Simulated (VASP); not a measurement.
# H (I4/mmm) in VASP: notebook

The runs below take H through relaxation of cell and atoms, single point, with PBEsol, r2SCAN.

Everything below comes from runs of VASP 6.6.1. Logs are shortened: lines on timing, memory, paths and dates and some standing lists are left out, and cuts for length are marked.

## Step 1: The cell of the first run

The structure is tetragonal, space group I4/mmm (No. 139). The conventional cell has a = 3.554 Å, b = 3.554 Å, c = 4.483 Å, α = 90.00°, β = 90.00°, γ = 90.00°. Within 1.0 Å of H (site symmetry 4mm) lie 1 H at 0.76 Å.

## Step 2: Relaxation of cell and atoms, PBEsol, target pressure 5 GPa, at which the enthalpy is minimised

Input file INCAR:

```
ALGO = Normal ; EDIFF = 1E-7
EDIFFG = -0.001 ; ENCUT = 500
GGA = PS ; GGA_COMPAT = F
IBRION = 2 ; ISIF = 3
ISMEAR = 0 ; LASPH = T
LCHARG = F ; LREAL = F
LWAVE = F ; NELM = 120
NELMIN = 4 ; NSW = 80
PREC = Accurate ; PSTRESS = 50.0
SIGMA = 0.01
```

Input file KPOINTS:

```
k-points
0
Gamma
  10 10 10
```

Input file POSCAR:

```
H
1.0
   -1.7769730733      1.7769730733      2.2412526171
    1.7769730733     -1.7769730733      2.2412526171
    1.7769730733      1.7769730733     -2.2412526171
H
2
Direct
    0.9153141996      0.9153141996      0.0000000000
    0.0846858004      0.0846858004      0.0000000000
```

Potentials or basis: VASP PAW PBE potentials, release 64 (H).

Launch:

```sh
> cat potpaw_PBE.64/H/POTCAR > POTCAR
> mpirun -np 1 vasp_std > vasp.out
```

OUTCAR:

```text
EDIFF = 1E-7
   EDIFFG = -0.001
   ENCUT = 500
   GGA = PS
   IBRION = 2
   ISIF = 3
   ISMEAR = 0
   LASPH = T
   LREAL = F
   NELM = 120
   NELMIN = 4
   NSW = 80
   PREC = Accurate
   PSTRESS = 50.0

 ion  position               nearest neighbor table
   1  0.915  0.915  0.000-   2 0.76
   2  0.085  0.085  0.000-   1 0.76

  LATTYP: Found a body centered tetragonal cell.
 ALAT       =     3.5539461466
 C/A-ratio  =     1.2612755088

  Lattice vectors:

 A1 = (  -1.7769730733,   1.7769730733,   2.2412526171)
 A2 = (   1.7769730733,  -1.7769730733,   2.2412526171)
 A3 = (   1.7769730733,   1.7769730733,  -2.2412526171)

Analysis of symmetry for initial positions (statically):
=====================================================================
 Subroutine PRICEL returns:
 Original cell was already a primitive cell.

 Routine SETGRP: Setting up the symmetry group for a
 body centered tetragonal supercell.

 Subroutine GETGRP returns: Found 16 space group operations
 (whereof 16 operations were pure point group operations)
 out of a pool of 16 trial point group operations.

The static configuration has the point symmetry D_4h.

Analysis of symmetry for dynamics (positions and initial velocities):
=====================================================================
 Subroutine PRICEL returns:
 Original cell was already a primitive cell.

 Routine SETGRP: Setting up the symmetry group for a
 body centered tetragonal supercell.

 Subroutine GETGRP returns: Found 16 space group operations
 (whereof 16 operations were pure point group operations)
 out of a pool of 16 trial point group operations.

The dynamic configuration has the point symmetry D_4h.

 Subroutine INISYM returns: Found 16 space group operations
 (whereof 16 operations are pure point group operations),
 and found     1 'primitive' translations

----------------------------------------------------------------------------------------

                                     Primitive cell

  volume of cell :      28.3082

  direct lattice vectors                    reciprocal lattice vectors
    -1.776973073  1.776973073  2.241252617     0.000000000  0.281377364  0.223089533
     1.776973073 -1.776973073  2.241252617     0.281377364  0.000000000  0.223089533
     1.776973073  1.776973073 -2.241252617     0.281377364  0.281377364  0.000000000

  length of vectors
     3.367265938  3.367265938  3.367265938     0.359085172  0.359085172  0.397927685

  position of ions in fractional coordinates (direct lattice)
     0.915314200  0.915314200  0.000000000
     0.084685800  0.084685800  0.000000000

  ion indices of the primitive-cell ions
   primitive index   ion index
                 1           1
                 2           2

----------------------------------------------------------------------------------------

 KPOINTS: k-points

Automatic generation of k-mesh.
 Grid dimensions read from file:
 generate k-points for:   10   10   10

 Generating k-lattice:

  Cartesian coordinates                     Fractional coordinates (reciprocal lattice)
     0.000000000  0.028137736  0.022308953     0.100000000  0.000000000 -0.000000000
     0.028137736  0.000000000  0.022308953     0.000000000  0.100000000 -0.000000000
     0.028137736  0.028137736  0.000000000     0.000000000  0.000000000  0.100000000

  Length of vectors
     0.035908517  0.035908517  0.039792768

  Shift w.r.t. Gamma in fractional coordinates (k-lattice)
     0.000000000  0.000000000  0.000000000

 Subroutine IBZKPT returns following result:
 ===========================================

 Found    102 irreducible k-points:

 Following reciprocal coordinates:
            Coordinates               Weight
  0.000000  0.000000  0.000000      1.000000
  0.100000  0.000000  0.000000      8.000000
  0.200000  0.000000  0.000000      8.000000
  0.300000  0.000000  0.000000      8.000000
  0.400000  0.000000  0.000000      8.000000
  0.500000  0.000000 -0.000000      4.000000
[... 16 lines left out ...]
  0.300000  0.300000  0.000000      8.000000
  0.400000  0.300000 -0.000000     16.000000
 [... further k-points ...]
   k-points           NKPTS =    102   k-points in BZ     NKDIM =    102   number of bands    NBANDS=      5
   number of dos      NEDOS =    301   number of ions     NIONS =      2
   total plane-waves  NPLWV =  21952
   dimension x,y,z NGX =    28 NGY =   28 NGZ =   28
   dimension x,y,z NGXF=    56 NGYF=   56 NGZF=   56
   ions per type =               2
   NGX,Y,Z   is equivalent  to a cutoff of  13.82, 13.82, 13.82 a.u.
   NGXF,Y,Z  is equivalent  to a cutoff of  27.65, 27.65, 27.65 a.u.
 SYSTEM =  unknown system
   PREC   = accura    normal or accurate (medium, high low for compatibility)
   ISTART =      0    job   : 0-new  1-cont  2-samecut
   ICHARG =      2    charge: 1-file 2-atom 10-const
   ISPIN  =      1    spin polarized calculation?
   LNONCOLLINEAR =      F non collinear calculations
   LSORBIT =      F    spin-orbit coupling
   LASPH  =      T    aspherical Exc in radial PAW
   ENCUT  =  500.0 eV  36.75 Ry    6.06 a.u.   6.14  6.14  6.14*2*pi/ulx,y,z
   NELM   =    120;   NELMIN=  4; NELMDL= -5     # of ELM steps
   EDIFF  = 0.1E-06   stopping-criterion for ELM
   LREAL  =      F    real-space projection
   EDIFFG = -.1E-02   stopping-criterion for IOM
   NSW    =     80    number of steps for IOM
   IBRION =      2    ionic relax: 0-MD 1-quasi-New 2-CG
   NFREE  =      1    steps in history (QN), initial steepest desc. (CG)
   ISIF   =      3    stress and relaxation
   ISYM   =      2    0-nonsym 1-usesym 2-fastsym
   POTIM  = 0.5000    time-step for ionic-motion
   TEBEG  =    0.0;   TEEND  =   0.0 temperature during run
   PSTRESS=   50.0 pullay stress
   NELECT =       2.0000    total number of electrons
   NUPDOWN=      -1.0000    fix difference up-down
   EMIN   =  10.00;   EMAX   =-10.00  energy-range for DOS
   EFERMI =   0.00;   METHOD = LEGACY
   ISMEAR =     0;   SIGMA  =   0.01  broadening in eV -4-tet -1-fermi 0-gaus
   EFERMI_NEDOS =   21; number of points for ismear=-14 and -15
   IALGO  =     38    algorithm
   IMIX   =      4    mixing-type and parameters
     AMIX     =   0.40;   BMIX     =  1.00
     AMIX_MAG =   1.60;   BMIX_MAG =  1.00
  volume/ion in A,a.u.               =      14.15        95.52
  Fermi-wavevector in a.u.,A,eV,Ry     =   0.676780  1.278928  6.231887  0.458031
  Thomas-Fermi vector in A             =   1.754194
   LORBIT       =      0    0 simple, 1 ext, 2 COOP (PROOUT), +10 PAW based schemes
   GGA     = PS    functional components
   LHFCALC =     F    Hartree Fock is set to
   AEXX    =    0.0000 exact exchange contribution
   IVDW    =     0    specifies the selected vdW correction
   LEPSILON=     F    determine dielectric tensor
   LRPA    =     F    only Hartree local field effects (RPA)
 conjugate gradient relaxation of ions
 non-spin polarized calculation
 Gauss-broadening in eV      SIGMA  =   0.01
  energy-cutoff  :      500.00
  volume of cell :       28.31
 maximum number of plane-waves:       756
 NGX is ok and might be reduce to    28

--------------------------------------- Ionic step        1  -------------------------------------------

 number of electron       2.0000000 magnetization

 Free energy of the ion-electron system (eV)
  ---------------------------------------------------
  ext. energy  EPLUGINS =         0.00000000
  ---------------------------------------------------
  free energy    TOTEN  =        -6.52697609 eV

  energy without entropy =       -6.52697609  energy(sigma->0) =       -6.52697609

------------------------ aborting loop because EDIFF is reached ----------------------------------------

  FORCE on cell =-STRESS in cart. coord.  units (eV):
  Direction    XX          YY          ZZ          XY          YZ          ZX
  --------------------------------------------------------------------------------------
  -------------------------------------------------------------------------------------
  Total       -0.0330469     -0.0330469     -0.0350798      0.0000000     -0.0000000      0.0000000
  in kB       -1.8703751     -1.8703751     -1.9854307      0.0000000     -0.0000000      0.0000000
  external PRESSURE =     -51.9087270 kB  Pullay stress =      50.0000000 kB
[... 93 lines left out ...]
  FREE ENERGIE OF THE ION-ELECTRON SYSTEM (eV)
  ---------------------------------------------------
  free  energy   TOTEN  =        -6.4880495188 eV

  energy  without entropy=       -6.4880495188  energy(sigma->0) =       -6.48804952

  enthalpy is  TOTEN    =        -5.7661201715 eV   P V=        0.7219293473

[... ionic steps 4 to 53 ...]

--------------------------------------- Ionic step       54  -------------------------------------------

 number of electron       2.0000000 magnetization

------------------------ aborting loop because EDIFF is reached ----------------------------------------

  FORCE on cell =-STRESS in cart. coord.  units (eV):
  Direction    XX          YY          ZZ          XY          YZ          ZX
  --------------------------------------------------------------------------------------
  -------------------------------------------------------------------------------------
  Total        0.3601032      0.3601032      0.3558523      0.0000000      0.0000000      0.0000000
  in kB       49.9178609     49.9178609     49.3285965      0.0000000      0.0000000      0.0000000
  external PRESSURE =      -0.2785606 kB  Pullay stress =      50.0000000 kB
[... 61 lines left out ...]
  enthalpy is  TOTEN    =        -6.0759634432 eV   P V=        0.3607437632

--------------------------------------- Ionic step       56  -------------------------------------------

 number of electron       2.0000000 magnetization

 Free energy of the ion-electron system (eV)
  ---------------------------------------------------
  ext. energy  EPLUGINS =         0.00000000
  ---------------------------------------------------
  free energy    TOTEN  =        -6.43663211 eV

  energy without entropy =       -6.43663211  energy(sigma->0) =       -6.43663211

 E-fermi :  -5.0150     XC(G=0):  -7.9080

 val. band max:       -5.0883820461   @ k =   0.5000   0.5000   0.5000
 cond. band min:       1.6487754670   @ k =   0.5000   0.0000  -0.0000
 fundamental gap:      6.7371575132
 Fermi energy:        -5.0149804235

 k-point     1 :       0.0000    0.0000    0.0000
  band No.  band energies     occupation
      1     -11.8061      2.00000
      2      14.8135      0.00000
      3      16.4500      0.00000
      4      26.3910      0.00000
      5      26.3910      0.00000

 k-point     2 :       0.1000    0.0000    0.0000
  band No.  band energies     occupation
      1     -11.5217      2.00000
      2      12.8271      0.00000
      3      17.2894      0.00000
      4      23.6400      0.00000
      5      25.0201      0.00000
[... 169 lines left out ...]
 k-point    24 :       0.4000    0.3000   -0.0000
  band No.  band energies     occupation
      1      -6.1096      2.00000
      2       4.1933      0.00000
      3       8.1129      0.00000
      4      15.5080      0.00000
      5      17.5802      0.00000

 [... further k-points ...]
[... 5 lines left out ...]
  --------------------------------------------------------------------------------------
  -------------------------------------------------------------------------------------
  Total        0.3601464      0.3601464      0.3588098      0.0000000     -0.0000000      0.0000000
  in kB       49.9276146     49.9276146     49.7423212      0.0000000     -0.0000000      0.0000000
  external PRESSURE =      -0.1341498 kB  Pullay stress =      50.0000000 kB
[... 17 lines left out ...]
  FREE ENERGIE OF THE ION-ELECTRON SYSTEM (eV)
  ---------------------------------------------------
  free  energy   TOTEN  =        -6.4366321086 eV

  energy  without entropy=       -6.4366321086  energy(sigma->0) =       -6.43663211

  enthalpy is  TOTEN    =        -6.0759636147 eV   P V=        0.3606684938

 reached required accuracy - stopping structural energy minimisation
```

Run time: 6.8 min. Hardware: 1 thread of Intel Xeon 8481C, shared host; peak memory 0.16 GiB.

What came out:

| Quantity | Value |
| --- | --- |
| Free energy | -6.4366 eV |
| Relaxed volume | 5.78 Å³/atom |
| Relaxed cell | a = 2.533 Å, b = 2.533 Å, c = 2.533 Å, α = 119.59°, β = 119.59°, γ = 90.72° |
| Space group after relaxing (to 0.1 Å) | I4/mmm (No. 139) |
| Energy change on relaxing (the run minimises the enthalpy) | +45.2 meV/atom |
| Ionic steps | 56 |
| Pressure after relaxing | 5.0 GPa |
| Band gap on the k mesh | 6.74 eV (least direct gap 7.18 eV) |

Step by step:
| step | energy change (eV) | largest force (eV/Å) | pressure (GPa) | volume (Å³) |
| --- | --- | --- | --- | --- |
| 1 | 0.0000 | 0.0073 | -0.19 | 28.31 |
| 3 | 0.0389 | 1.8401 | 3.08 | 23.13 |
| 5 | 0.0866 | 2.7965 | 5.09 | 21.18 |
| 7 | 0.0789 | 2.6348 | 5.04 | 20.55 |
| 9 | 0.0566 | 2.0137 | 4.94 | 17.87 |
| 11 | 0.1975 | 0.7835 | 13.81 | 9.46 |
| 13 | 0.1328 | 1.0438 | 10.18 | 10.81 |
| 15 | 0.0903 | 0.0250 | 4.90 | 11.59 |
| 17 | 0.0913 | 0.0137 | 5.09 | 11.56 |
| 19 | 0.0921 | 0.0053 | 5.10 | 11.53 |
| 21 | 0.0928 | 0.0012 | 5.12 | 11.51 |
| 23 | 0.0923 | 0.0265 | 5.00 | 11.52 |
| 25 | 0.0915 | 0.0641 | 4.83 | 11.55 |
| 27 | 0.0913 | 0.0641 | 4.82 | 11.55 |
| 29 | 0.0904 | 0.0638 | 4.77 | 11.58 |
| 31 | 0.0870 | 0.0610 | 4.60 | 11.68 |
| 33 | 0.0854 | 0.0566 | 4.53 | 11.73 |
| 35 | 0.0855 | 0.0067 | 4.75 | 11.73 |
| 37 | 0.0862 | 0.0063 | 4.79 | 11.70 |
| 39 | 0.0894 | 0.0048 | 4.96 | 11.60 |
| 41 | 0.0923 | 0.0034 | 5.11 | 11.50 |
| 43 | 0.0922 | 0.0165 | 5.04 | 11.50 |
| 45 | 0.0918 | 0.0141 | 5.02 | 11.52 |
| 47 | 0.0899 | 0.0008 | 4.96 | 11.57 |
| 49 | 0.0895 | 0.0249 | 4.86 | 11.58 |
| 51 | 0.0896 | 0.0036 | 4.93 | 11.58 |
| 53 | 0.0902 | 0.0018 | 4.99 | 11.56 |
| 55 | 0.0903 | 0.0005 | 4.98 | 11.56 |
| 56 | 0.0903 | 0.0001 | 4.99 | 11.56 |

Final structure:
```yaml
crystal:
  lattice:
    - [-1.27422, 1.27422, 1.77952]
    - [1.27422, -1.27422, 1.77952]
    - [1.27422, 1.27422, -1.77952]
  atoms:
    - { symbol: H, position: [0.89338, 0.89338, 0.00000] }
    - { symbol: H, position: [0.10662, 0.10662, 0.00000] }
```

Levels at points of the mesh, in eV from the valence-band top:
| k point | band 1 | band 2 | band 3 | band 4 |
| --- | --- | --- | --- | --- |
| (0.00, 0.00, 0.00) | -6.72 | 19.90 | 21.54 | 31.48 |
| (0.50, 0.00, 0.00) | -2.16 | 6.74 | 22.41 | 23.13 |
| (0.50, 0.50, 0.00) | -0.98 | 10.37 | 15.27 | 18.93 |
| (0.50, 0.50, 0.50) | 0.00 | 7.18 | 16.97 | 20.62 |

Caveat: the cell is relaxed towards a set pressure, so the run minimises the enthalpy, not the energy; the volume moved by over 15 % at a fixed basis, so the end points are rough; this functional lacks dispersion, which holds the molecules together, so the pressure and a relaxed volume are unreliable; the PAW data sets were made with another functional, which shifts forces and pressure a little. A k mesh can miss the band edges.

## Step 3: Single point, PBEsol

This run uses another cell than the first one, of 11.86 Å³/atom.

Input file INCAR:

```
  ALGO = Normal
  EDIFF = 1E-6
  ENCUT = 500
  GGA = PS
  GGA_COMPAT = F
  ISIF = 2
  ISMEAR = 0
  LASPH = T
  LCHARG = F
  LREAL = F
  LWAVE = F
  NBANDS = 8
  NELM = 120
  PREC = Accurate
  SIGMA = 0.1
```

Input file KPOINTS:

```
k-points
0
Gamma
  8 8 8
```

Input file POSCAR:

```
H
1.0
   -1.6948509901      1.6948509901      2.0650944437
    1.6948509901     -1.6948509901      2.0650944437
    1.6948509901      1.6948509901     -2.0650944437
H
2
Direct
    0.9082202535      0.9082202535      0.0000000000
    0.0917797465      0.0917797465      0.0000000000
```

Potentials or basis: VASP PAW PBE potentials, release 64 (H).

Launch:

```sh
> cat potpaw_PBE.64/H/POTCAR > POTCAR
> mpirun -np 1 vasp_std > vasp.out
```

Run time: 6.2 s. Hardware: 1 thread of Intel Xeon 8481C, shared host; peak memory 0.13 GiB.

The run converged. Its results:

| Item | Value |
| --- | --- |
| Free energy | -6.5255 eV |
| Pressure | 0.0 GPa |
| Largest force | 0.050 eV/Å |
| Band gap on the k mesh | 8.58 eV (least direct gap 9.42 eV) |

Forces on the atoms (eV/Å):
```
H    0.000  0.000 -0.050
H    0.000  0.000  0.050
```

Stress tensor (GPa, compression positive):
```
-0.12  0.00  0.00
 0.00 -0.12  0.00
 0.00  0.00  0.13
```

Levels at points of the mesh, in eV from the valence-band top:
```
           k point  band 1  band 2  band 3  band 4  band 5
(0.00, 0.00, 0.00)   -2.45   13.41   16.69   23.19   23.19
(0.50, 0.00, 0.00)   -0.84    8.58   16.65   18.41   19.98
(0.50, 0.50, 0.00)   -0.62   10.37   13.69   15.92   18.67
(0.50, 0.50, 0.50)    0.00    9.78   15.18   15.82   15.82
```

Caveat: this functional lacks dispersion, which holds the molecules together, so the pressure and a relaxed volume are unreliable; the PAW data sets were made with another functional, which shifts forces and pressure a little. A k mesh can miss the band edges.

## Step 4: Single point, r2SCAN (strained)

Input file POSCAR:

```
H
1.0
   -1.6932260045      1.6932260045      2.0605324640
    1.6932260045     -1.6932260045      2.0605324640
    1.6932260045      1.6932260045     -2.0605324640
H
2
Direct
    0.9098622900      0.9098622900      0.0000000000
    0.0901377100      0.0901377100      0.0000000000
```

Input file INCAR.step1:

```
  PREC = Accurate
  ENCUT = 550
  ISMEAR = 0
  SIGMA = 0.02
  LREAL = False
  LASPH = True
  NELM = 120
  NBANDS = 8
  GGA = PE
  ALGO = Normal
  EDIFF = 1E-5
  LWAVE = True
  LCHARG = False
  GGA_COMPAT = False
```

Input file INCAR.step2:

```
  PREC = Accurate
  ENCUT = 550
  EDIFF = 1E-6
  ISMEAR = 0
  SIGMA = 0.02
  LREAL = False
  LASPH = True
  NELM = 120
  ALGO = Normal
  ISIF = 2
  LWAVE = False
  LCHARG = True
  METAGGA = R2SCAN
  LMIXTAU = True
  LELF = True
  LVHAR = True
  NBANDS = 8
  ISTART = 1
  GGA_COMPAT = False
```

Input file KPOINTS:

```
Automatic mesh
0
Gamma
  10 10 10
```

Launch:

```sh
> cat potpaw_PBE.64/H/POTCAR > POTCAR
> cp INCAR.step1 INCAR
> mpirun -np 1 vasp_std > vasp.out
> cp INCAR.step2 INCAR
> mpirun -np 1 vasp_std > vasp.out
```

It took 33 s on 1 thread of Intel Xeon 8481C, shared host; peak memory 0.14 GiB.

It converged, with:

```yaml
Free_energy: -6.9030 eV
Pressure: 0.0 GPa
Largest_force: 0.034 eV/Å
Band_gap_on_the_k_mesh: 9.66 eV (least direct gap 10.47 eV)
```

Forces on the atoms (eV/Å):
```
H    0.000  0.000  0.034
H    0.000  0.000 -0.034
```

Stress tensor (GPa, compression positive):
```
 0.07  0.00  0.00
 0.00  0.07  0.00
 0.00  0.00 -0.07
```

Levels at points of the mesh, in eV from the valence-band top:
```csv
k point,band 1,band 2,band 3,band 4,band 5
"(0.00, 0.00, 0.00)",-2.38,14.67,17.89,24.52,24.52
"(0.50, 0.00, 0.00)",-0.82,9.66,18.16,19.68,21.36
"(0.50, 0.50, 0.00)",-0.60,11.54,14.85,17.30,19.97
"(0.50, 0.50, 0.50)",0.00,10.90,16.52,17.14,17.14
```

Caveat: the cell differs from its parent crystal (strained); the PAW data sets were made with another functional, which shifts forces and pressure a little. A k mesh can miss the band edges.

## Step 5: The runs side by side

| task | level | cell | k mesh | cutoff (eV) | smearing | gap on the mesh (eV) | pressure (GPa) | largest force (eV/Å) |
| --- | --- | --- | --- | --- | --- | --- | --- | --- |
| relaxation of cell and atoms | PBEsol | relaxed to 5 GPa from a = 3.367 Å, angles 116.3, 116.3, 96.5°, 2 atoms, atomic positions A | 10 × 10 × 10 | 500 | gaussian 0.01 eV | 6.74 | 5.0 | - |
| single point | PBEsol | a = 3.164 Å, angles 115.2, 115.2, 98.5°, 2 atoms, atomic positions B | 8 × 8 × 8 | 500 | gaussian 0.1 eV | 8.58 | 0.0 | 0.05 |
| single point | r2SCAN | a = 3.159 Å, angles 115.2, 115.2, 98.6°, 2 atoms, atomic positions C | 10 × 10 × 10 | 550 | gaussian 0.02 eV | 9.66 | 0.0 | 0.03 |

Alike in all rows: potentials or basis VASP PAW PBE potentials, release 64 (H); no spin polarisation.

Caveats: the PAW data sets were made with another functional, which shifts forces and pressure a little; this functional lacks dispersion, which holds the molecules together, so the pressure and a relaxed volume are unreliable (at least some runs); the cell is relaxed towards a set pressure, so the run minimises the enthalpy, not the energy (at least some runs); the volume moved by over 15 % at a fixed basis, so the end points are rough (at least some runs).

Total energies depend on the potentials used, so only differences within one code and one set of settings carry meaning.
